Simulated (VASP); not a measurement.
# Sc3SiSn (Pm-3m) in VASP: single point with r2SCAN

Aim: the single point of Sc3SiSn with r2SCAN.

All numbers are computed with VASP 6.6.1; they aren't measurements. Logs are shortened: lines on timing, memory, paths and dates and some standing lists are left out, and cuts for length are marked.

### Step 1. The cell of the first run

Symmetry: Pm-3m, No. 221, cubic system. The conventional cell has a = 4.733 Å, b = 4.733 Å, c = 4.733 Å, α = 90.00°, β = 90.00°, γ = 90.00°. Within 3.1 Å of Sc (site symmetry 4/mmm) lie 2 Si at 2.37 Å. Within 4.4 Å of Sn (site symmetry m-3m) lie 12 Sc at 3.35 Å and 8 Si at 4.10 Å. Si (site symmetry m-3m) has 6 Sc at 2.37 Å within 3.1 Å.

### Step 2. Single point, r2SCAN

POSCAR

```
Sc3SiSn
1.0
    4.7330870000      0.0000000000      0.0000000000
    0.0000000000      4.7330870000      0.0000000000
    0.0000000000      0.0000000000      4.7330870000
Sc Sn Si
3 1 1
Direct
    0.0000000000      0.5000000000      0.5000000000
    0.5000000000      0.0000000000      0.5000000000
    0.5000000000      0.5000000000      0.0000000000
    0.0000000000      0.0000000000      0.0000000000
    0.5000000000      0.5000000000      0.5000000000
```

INCAR.step1

```
ALGO     = Normal         # electronic algorithm
EDIFF    = 1E-5           # SCF threshold, eV
ENCUT    = 550            # plane-wave cutoff, eV
GGA      = PE             # functional
GGA_COMPAT= False        
ISMEAR   = -1             # smearing method
LASPH    = True           # aspherical terms in the spheres
LCHARG   = False          # write CHGCAR
LREAL    = False          # projectors in reciprocal space
LWAVE    = True           # write WAVECAR
NBANDS   = 34             # bands
NELM     = 120            # most SCF steps
PREC     = Accurate       # precision mode
SIGMA    = 0.1            # smearing width, eV
```

INCAR.step2

```
ALGO     = Normal         # electronic algorithm
EDIFF    = 1E-6           # SCF threshold, eV
ENCUT    = 550            # plane-wave cutoff, eV
GGA_COMPAT= False        
ISIF     = 2              # what is computed and relaxed
ISMEAR   = -1             # smearing method
ISTART   = 1            
LASPH    = True           # aspherical terms in the spheres
LCHARG   = False          # write CHGCAR
LMIXTAU  = True         
LREAL    = False          # projectors in reciprocal space
LWAVE    = False          # write WAVECAR
METAGGA  = R2SCAN         # meta-GGA
NBANDS   = 34             # bands
NELM     = 120            # most SCF steps
PREC     = Accurate       # precision mode
SIGMA    = 0.1            # smearing width, eV
```

KPOINTS

```
k-points
0
Gamma
  7 7 7
```

Potentials or basis: VASP PAW PBE potentials, release 64 (Sc_sv, Sn_d, Si).

Launch:

```console
$ cat potpaw_PBE.64/Sc_sv/POTCAR potpaw_PBE.64/Sn_d/POTCAR potpaw_PBE.64/Si/POTCAR > POTCAR
$ cp INCAR.step1 INCAR
$ mpirun -np 1 vasp_std > vasp.out
$ cp INCAR.step2 INCAR
$ mpirun -np 1 vasp_std > vasp.out
```

OUTCAR:

```text
EDIFF = 1E-6
   ENCUT = 550
   ISIF = 2
   ISMEAR = -1
   ISTART = 1
   LASPH = True
   LREAL = False
   METAGGA = R2SCAN
   NELM = 120
   PREC = Accurate

 ion  position               nearest neighbor table
   1  0.000  0.500  0.500-   5 2.37   5 2.37   4 3.35   2 3.35   3 3.35   4 3.35   2 3.35   4 3.35
                             4 3.35   2 3.35   3 3.35   3 3.35   3 3.35   2 3.35
   2  0.500  0.000  0.500-   5 2.37   5 2.37   4 3.35   1 3.35   3 3.35   4 3.35   1 3.35   3 3.35
                             3 3.35   3 3.35   1 3.35   4 3.35   4 3.35   1 3.35
   3  0.500  0.500  0.000-   5 2.37   5 2.37   4 3.35   1 3.35   1 3.35   2 3.35   2 3.35   2 3.35
                             4 3.35   2 3.35   1 3.35   4 3.35   1 3.35   4 3.35
   4  0.000  0.000  0.000-   1 3.35   2 3.35   3 3.35   1 3.35   2 3.35   1 3.35   3 3.35   1 3.35
                             2 3.35   3 3.35   2 3.35   3 3.35
   5  0.500  0.500  0.500-   1 2.37   2 2.37   3 2.37   3 2.37   2 2.37   1 2.37

  LATTYP: Found a simple cubic cell.
 ALAT       =     4.7330870000

  Lattice vectors:

 A1 = (   4.7330870000,   0.0000000000,   0.0000000000)
 A2 = (   0.0000000000,   4.7330870000,   0.0000000000)
 A3 = (   0.0000000000,   0.0000000000,   4.7330870000)

Analysis of symmetry for initial positions (statically):
=====================================================================
 Subroutine PRICEL returns:
 Original cell was already a primitive cell.

 Routine SETGRP: Setting up the symmetry group for a
 simple cubic supercell.

 Subroutine GETGRP returns: Found 48 space group operations
 (whereof 48 operations were pure point group operations)
 out of a pool of 48 trial point group operations.

The static configuration has the point symmetry O_h .

Analysis of symmetry for dynamics (positions and initial velocities):
=====================================================================
 Subroutine PRICEL returns:
 Original cell was already a primitive cell.

 Routine SETGRP: Setting up the symmetry group for a
 simple cubic supercell.

 Subroutine GETGRP returns: Found 48 space group operations
 (whereof 48 operations were pure point group operations)
 out of a pool of 48 trial point group operations.

The dynamic configuration has the point symmetry O_h .

 Subroutine INISYM returns: Found 48 space group operations
 (whereof 48 operations are pure point group operations),
 and found     1 'primitive' translations

----------------------------------------------------------------------------------------

                                     Primitive cell

  volume of cell :     106.0311

  direct lattice vectors                    reciprocal lattice vectors
     4.733087000  0.000000000  0.000000000     0.211278601  0.000000000  0.000000000
     0.000000000  4.733087000  0.000000000     0.000000000  0.211278601  0.000000000
     0.000000000  0.000000000  4.733087000     0.000000000  0.000000000  0.211278601

  length of vectors
     4.733087000  4.733087000  4.733087000     0.211278601  0.211278601  0.211278601

  position of ions in fractional coordinates (direct lattice)
     0.000000000  0.500000000  0.500000000
     0.500000000  0.000000000  0.500000000
     0.500000000  0.500000000  0.000000000
     0.000000000  0.000000000  0.000000000
     0.500000000  0.500000000  0.500000000

  ion indices of the primitive-cell ions
   primitive index   ion index
                 1           1
                 2           2
                 3           3
                 4           4
                 5           5

----------------------------------------------------------------------------------------

 KPOINTS: k-points

Automatic generation of k-mesh.
 Grid dimensions read from file:
 generate k-points for:    7    7    7

 Generating k-lattice:

  Cartesian coordinates                     Fractional coordinates (reciprocal lattice)
     0.030182657  0.000000000  0.000000000     0.142857143  0.000000000  0.000000000
     0.000000000  0.030182657  0.000000000     0.000000000  0.142857143  0.000000000
     0.000000000  0.000000000  0.030182657     0.000000000  0.000000000  0.142857143

  Length of vectors
     0.030182657  0.030182657  0.030182657

  Shift w.r.t. Gamma in fractional coordinates (k-lattice)
     0.000000000  0.000000000  0.000000000

 Subroutine IBZKPT returns following result:
 ===========================================

 Found     20 irreducible k-points:

 Following reciprocal coordinates:
            Coordinates               Weight
  0.000000  0.000000  0.000000      1.000000
  0.142857  0.000000  0.000000      6.000000
  0.285714  0.000000  0.000000      6.000000
  0.428571  0.000000  0.000000      6.000000
  0.142857  0.142857  0.000000     12.000000
  0.285714  0.142857  0.000000     24.000000
[... 12 lines left out ...]
  0.428571  0.428571  0.285714     24.000000
  0.428571  0.428571  0.428571      8.000000
   k-points           NKPTS =     20   k-points in BZ     NKDIM =     20   number of bands    NBANDS=     34
   number of dos      NEDOS =    301   number of ions     NIONS =      5
   total plane-waves  NPLWV =  46656
   dimension x,y,z NGX =    36 NGY =   36 NGZ =   36
   dimension x,y,z NGXF=    72 NGYF=   72 NGZF=   72
   ions per type =               3   1   1
   NGX,Y,Z   is equivalent  to a cutoff of  12.64, 12.64, 12.64 a.u.
   NGXF,Y,Z  is equivalent  to a cutoff of  25.29, 25.29, 25.29 a.u.
 SYSTEM =  unknown system
   PREC   = accura    normal or accurate (medium, high low for compatibility)
   ISTART =      1    job   : 0-new  1-cont  2-samecut
   ICHARG =      0    charge: 1-file 2-atom 10-const
   ISPIN  =      1    spin polarized calculation?
   LNONCOLLINEAR =      F non collinear calculations
   LSORBIT =      F    spin-orbit coupling
   LASPH  =      T    aspherical Exc in radial PAW
   ENCUT  =  550.0 eV  40.42 Ry    6.36 a.u.   9.05  9.05  9.05*2*pi/ulx,y,z
   NELM   =    120;   NELMIN=  2; NELMDL=  0     # of ELM steps
   EDIFF  = 0.1E-05   stopping-criterion for ELM
   LREAL  =      F    real-space projection
   EDIFFG = 0.1E-04   stopping-criterion for IOM
   NSW    =      0    number of steps for IOM
   IBRION =     -1    ionic relax: 0-MD 1-quasi-New 2-CG
   NFREE  =      0    steps in history (QN), initial steepest desc. (CG)
   ISIF   =      2    stress and relaxation
   ISYM   =      2    0-nonsym 1-usesym 2-fastsym
   POTIM  = 0.5000    time-step for ionic-motion
   TEBEG  =    0.0;   TEEND  =   0.0 temperature during run
   PSTRESS=    0.0 pullay stress
   NELECT =      51.0000    total number of electrons
   NUPDOWN=      -1.0000    fix difference up-down
   EMIN   =  10.00;   EMAX   =-10.00  energy-range for DOS
   EFERMI =   0.00;   METHOD = LEGACY
   ISMEAR =    -1;   SIGMA  =   0.10  broadening in eV -4-tet -1-fermi 0-gaus
   EFERMI_NEDOS =   21; number of points for ismear=-14 and -15
   IALGO  =     38    algorithm
   IMIX   =      4    mixing-type and parameters
     AMIX     =   0.40;   BMIX     =  1.00
     AMIX_MAG =   1.60;   BMIX_MAG =  1.00
  volume/ion in A,a.u.               =      21.21       143.11
  Fermi-wavevector in a.u.,A,eV,Ry     =   1.282686  2.423925 22.385444  1.645284
  Thomas-Fermi vector in A             =   2.414983
   LORBIT       =      0    0 simple, 1 ext, 2 COOP (PROOUT), +10 PAW based schemes
   METAGGA = R2SCAN    functional components
   LHFCALC =     F    Hartree Fock is set to
   AEXX    =    0.0000 exact exchange contribution
   IVDW    =     0    specifies the selected vdW correction
   LEPSILON=     F    determine dielectric tensor
   LRPA    =     F    only Hartree local field effects (RPA)
 non-spin polarized calculation
  energy-cutoff  :      550.00
  volume of cell :      106.03
 maximum number of plane-waves:      3122
   NGX = 19   NGY = 19   NGZ = 19

 number of electron      50.9999997 magnetization

 Free energy of the ion-electron system (eV)
  ---------------------------------------------------
  ext. energy  EPLUGINS =         0.00000000
  ---------------------------------------------------
  free energy    TOTEN  =       -69.41256686 eV

  energy without entropy =      -69.34547721  energy(sigma->0) =      -69.37902203

 E-fermi :   6.1117     XC(G=0): -11.1249

 val. band max:        6.0816748708   @ k =   0.2857   0.0000   0.0000
 cond. band min:       6.1791920168   @ k =   0.4286   0.2857   0.0000
 fundamental gap:      0.0975171460
 Fermi energy:         6.1116557454

 k-point     1 :       0.0000    0.0000    0.0000
  band No.  band energies     occupation
      1     -45.3455      2.00000
      2     -45.2927      2.00000
      3     -45.2927      2.00000
      4     -23.1929      2.00000
      5     -23.1929      2.00000
      6     -23.1929      2.00000
[... 26 lines left out ...]
     33       8.4949      0.00000
     34       8.4980      0.00000

 k-point     2 :       0.1429    0.0000    0.0000
  band No.  band energies     occupation
      1     -45.3431      2.00000
      2     -45.2949      2.00000
      3     -45.2926      2.00000
      4     -23.1857      2.00000
      5     -23.1857      2.00000
      6     -23.1824      2.00000
[... 26 lines left out ...]
     33       8.7189      0.00000
     34       8.8926      0.00000

 k-point     3 :       0.2857    0.0000    0.0000
  band No.  band energies     occupation
      1     -45.3368      2.00000
      2     -45.3010      2.00000
      3     -45.2926      2.00000
      4     -23.1673      2.00000
      5     -23.1673      2.00000
      6     -23.1519      2.00000
[... 26 lines left out ...]
     33       8.8671      0.00000
     34       9.4246      0.00000
[... 556 lines left out ...]
 k-point    19 :       0.4286    0.4286    0.2857
  band No.  band energies     occupation
      1     -45.3136      2.00000
      2     -45.3087      2.00000
      3     -45.3066      2.00000
      4     -23.3121      2.00000
      5     -23.1419      2.00000
      6     -23.1223      2.00000
[... 26 lines left out ...]
     33       8.9760      0.00000
     34       8.9865      0.00000

 k-point    20 :       0.4286    0.4286    0.4286
  band No.  band energies     occupation
      1     -45.3113      2.00000
      2     -45.3087      2.00000
      3     -45.3086      2.00000
      4     -23.3468      2.00000
      5     -23.1422      2.00000
      6     -23.1407      2.00000
[... 26 lines left out ...]
     33       8.9546      0.00000
     34       8.9546      0.00000

------------------------ aborting loop because EDIFF is reached ----------------------------------------

  FORCE on cell =-STRESS in cart. coord.  units (eV):
  Direction    XX          YY          ZZ          XY          YZ          ZX
  --------------------------------------------------------------------------------------
  -------------------------------------------------------------------------------------
  Total        8.2648114      8.2648114      8.2648114      0.0000000      0.0000000      0.0000000
  in kB      124.8849389    124.8849389    124.8849389      0.0000000      0.0000000      0.0000000
  external PRESSURE =     124.8849389 kB  Pullay stress =       0.0000000 kB

 VOLUME and BASIS-vectors are now :
 -----------------------------------------------------------------------------
  energy-cutoff  :      550.00
  volume of cell :      106.03
      direct lattice vectors                 reciprocal lattice vectors
     4.733087000  0.000000000  0.000000000     0.211278601  0.000000000  0.000000000
     0.000000000  4.733087000  0.000000000     0.000000000  0.211278601  0.000000000
     0.000000000  0.000000000  4.733087000     0.000000000  0.000000000  0.211278601

 POSITION                                       TOTAL-FORCE (eV/Angst)
 -----------------------------------------------------------------------------------
      0.00000      2.36654      2.36654         0.000000      0.000000      0.000000
      2.36654      0.00000      2.36654         0.000000      0.000000      0.000000
      2.36654      2.36654      0.00000         0.000000      0.000000      0.000000
      0.00000      0.00000      0.00000         0.000000      0.000000      0.000000
      2.36654      2.36654      2.36654         0.000000      0.000000      0.000000
 -----------------------------------------------------------------------------------
    total drift:                                0.000000      0.000000      0.000000

  FREE ENERGIE OF THE ION-ELECTRON SYSTEM (eV)
  ---------------------------------------------------
  free  energy   TOTEN  =       -69.4125668551 eV

  energy  without entropy=      -69.3454772135  energy(sigma->0) =      -69.37902203
```

It took 7.3 min on 1 thread of Intel Xeon 8481C, shared host; peak memory 0.26 GiB.

What came out:

| Item | Value |
| --- | --- |
| Free energy | -69.4126 eV |
| Pressure | 12.5 GPa |
| Band gap on the k mesh | zero (an odd number of electrons rules out a gap without spin polarisation) |

Caveat: the cell stands under pressure; the PAW data sets were made with another functional, which shifts forces and pressure a little; spin-orbit coupling is left out, which moves the levels of the heavy elements.

The gap in the log of VASP goes by the Fermi energy; the results here count the filled bands.